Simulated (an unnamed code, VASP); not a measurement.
Two plane-wave programs on TiS2

```
CELL_PARAMETERS angstrom
3.39539 0.00000 0.00000
-1.69770 2.94050 0.00000
0.00000 0.00000 24.50000
ATOMIC_POSITIONS crystal
S 0.33333 0.66667 0.57956
S 0.00000 0.00000 0.69287
Ti 0.66667 0.33333 0.63669
```

Alike in both runs: task single point; functional LDA; k mesh 12 × 12 × 1; occupations gaussian, width 0.04 eV; no spin polarisation.

|  | VASP | unnamed code |
| --- | --- | --- |
| version | VASP 6.6.1 | unnamed code |
| potentials or method | VASP PAW LDA potentials, release 64 (S, Ti_sv), cutoff 400 eV | scalar-relativistic, plane waves, PAW |
| valence electrons in the cell | 24 | 24 |

The unnamed code gave:

```
gap on the k mesh at the Fermi level (eV) : none
rms of the force components (eV/Å)        : 0.072
```

Task: Estimate VASP's values.

Result: gap on the k mesh at the Fermi level (eV): none; rms of the force components (eV/Å): 0.068.

The unnamed code warns that its potentials were made for another functional, while VASP's fit it. LDA's correlation is that of Perdew and Zunger in VASP and of Perdew and Wang (1992) in the unnamed code. A gap of «none» marks a metal or a gap that the smearing closes. The unnamed code's warnings: xc potential rough in thin density.

Cost of the runs:

- unnamed code: 7.2 s of wall time on 2 threads of an Intel Xeon Platinum 8488C (Sapphire Rapids), started by `dft run input.yaml --threads 2 --pin off --max-ram 5120MiB --backend cpu --events-out ev --progress --plain --runs-dir out`.

Each run was timed once on a shared host, so it is rough. A run may also have computed things that aren't shown. The unnamed code was a development build. These times show the scale of the cost.
